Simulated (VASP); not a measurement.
Set up this calculation in VASP 6.6.1, as the native input.

```
Task                   : single point
Functional             : PBEsol
Dispersion             : D4
Potentials or basis    : VASP PAW PBE potentials, release 64 (Mg)
Cutoff                 : 600 eV
k mesh                 : 15 × 15 × 8
Occupations            : gaussian, width 0.1 eV
Spin                   : no spin polarisation
Dipole correction      : no
Further INCAR settings : ALGO = Normal; EDIFF = 1e-06; NBANDS = 9
```

The structure of Mg lies in POSCAR:

```
Mg
1.0
    3.1792313587      0.0000000000      0.0000000000
   -1.5896156793      2.7532951211      0.0000000000
    0.0000000000      0.0000000000      5.0929575687
Mg
2
Direct
    0.3333333333      0.6666666667      0.2500000000
    0.6666666667      0.3333333333      0.7500000000
```

One way to write it, as run:

INCAR

```
SYSTEM = Mg
PREC = Accurate
ENCUT = 600
EDIFF = 1E-6
ISMEAR = 0
SIGMA = 0.1
LREAL = .False.
LASPH = .True.
NELM = 120
ALGO = Normal
ISIF = 2
LWAVE = .False.
LCHARG = .False.
GGA = PS
IVDW = 13
NBANDS = 9
GGA_COMPAT = .False.
```

KPOINTS

```
regular mesh
0
Gamma
  15 15 8
  0 0 0
```

Potentials or basis: VASP PAW PBE potentials, release 64 (Mg).

The run is started by

```bash
$ cat potpaw_PBE.64/Mg/POTCAR > POTCAR
$ mpirun -np 1 vasp_std > vasp.out
```

Results of the run:

```yaml
Pressure: 0.0 GPa
Band_gap_on_the_k_mesh: zero (bands 2 and 3 overlap by 2.01 eV)
Dispersion_energy_per_atom: -0.045 eV
```

Caveat: the PAW data sets were made with another functional, which shifts forces and pressure a little.

Run time: 42 s on 1 thread of Intel Xeon 8481C, with other jobs on the host, peak memory 0.21 GiB.
